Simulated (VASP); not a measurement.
Input of a VASP 6.6.1 run:

File INCAR:

```
PREC     = Accurate       # precision mode
ENCUT    = 500            # plane-wave cutoff, eV
EDIFF    = 1E-6           # SCF threshold, eV
ISMEAR   = 0              # smearing method
SIGMA    = 0.1            # smearing width, eV
LREAL    = False          # projectors in reciprocal space
LASPH    = True           # aspherical terms in the spheres
NELM     = 200            # most SCF steps
ALGO     = Normal         # electronic algorithm
ISIF     = 2              # what is computed and relaxed
LWAVE    = False          # write WAVECAR
LCHARG   = True           # write CHGCAR
ISPIN    = 2              # spin polarisation
MAGMOM   = 0 0 0 0 0 0 0 1 # initial moments
LORBIT   = 11             # projections on sites
LMAXMIX  = 4              # l up to which the mixer works
GGA      = PE             # functional
LELF     = True           # ELF
LVHAR    = True         
NBANDS   = 35             # bands
GGA_COMPAT= False
```

The input KPOINTS:

```
Automatic mesh
0
Gamma
  4 4 4
```

POSCAR

```
Si7Mo
1.0
    6.4125099990      0.0000000000      0.0000000000
    0.0000000000      3.6905040496      2.7220812050
    0.0000000000     -3.6905040496      2.7220812050
Si Mo
7 1
Direct
    0.1899793616      0.3468323430      0.8794716925
    0.8100206384      0.8794716925      0.3468323430
    0.1899793616      0.8794716925      0.3468323430
    0.8100206384      0.3468323430      0.8794716925
    0.5000000000      0.7924004048      0.7924004048
    0.5000000000      0.2049447855      0.5238209301
    0.5000000000      0.5238209301      0.2049447855
    0.0000000000      0.8415805987      0.8415805987
```

Potentials or basis: VASP PAW PBE potentials, release 64 (Si, Mo_sv).

Run with:

```sh
$ cat potpaw_PBE.64/Si/POTCAR potpaw_PBE.64/Mo_sv/POTCAR > POTCAR
$ mpirun -np 1 vasp_std > vasp.out
```

Q: What does it give for the largest force?

A: 0.057 eV/Å.

Q: What does it give for the net moment?

A: 0.00 μB per cell.

Q: Estimate the band gap on the k mesh.

A: Zero (filled and empty bands overlap).

Forces on the atoms (eV/Å):
```
Si   0.015 -0.024  0.000
Si  -0.015  0.024  0.000
Si   0.015  0.024  0.000
Si  -0.015 -0.024  0.000
Si   0.000  0.000  0.057
Si   0.000  0.001 -0.010
Si   0.000 -0.001 -0.010
Mo   0.000  0.000 -0.037
```

Time and hardware: the PBE single point behind this (8 atoms in its input) took 2 min (wall time) on one MPI rank of virtual AMD Turin. The host was shared, so the time is rough.
